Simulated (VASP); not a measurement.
ZrS, 2 atoms in the cell. The structure is cubic, space group Fm-3m (No. 225). Conventional cell: a = 4.892 Å, b = 4.892 Å, c = 4.892 Å, α = 90.00°, β = 90.00°, γ = 90.00°. Within 3.2 Å of Zr (site symmetry m-3m) lie 6 S at 2.45 Å. Within 3.2 Å of S (site symmetry m-3m) lie 6 Zr at 2.45 Å. 

```yaml
Program: VASP 6.6.1
Task: single point
Functional: LDA
Potentials_or_basis: VASP PAW LDA potentials, release 64 (Zr_sv, S)
Cutoff: 520 eV
k_mesh: 16 × 16 × 16
Occupations: gaussian, width 0.15 eV
Spin: collinear spin
Starting_moments: "[0.4, 0.0] μB"
Fixed_moment: 0.4 μB
Dipole_correction: no
Further_INCAR_settings: ALGO = Normal; EDIFF = 1e-06; NBANDS = 20
```

Potentials or basis: VASP PAW LDA potentials, release 64 (Zr_sv, S).

Run with:

```console
$ cat potpaw_LDA.64/Zr_sv/POTCAR potpaw_LDA.64/S/POTCAR > POTCAR
$ mpirun -np 1 vasp_std > vasp.out
```

Hardware: 1 thread of Intel(R) Xeon(R) 6975P-C (Granite Rapids) (shared host).

Problem. How long does it take, and how much memory?

Solution. Run time: 85 s on 1 thread of Intel(R) Xeon(R) 6975P-C (Granite Rapids), with other jobs on the host, peak memory 0.25 GiB. Counts: scf iterations 13, k points 145.
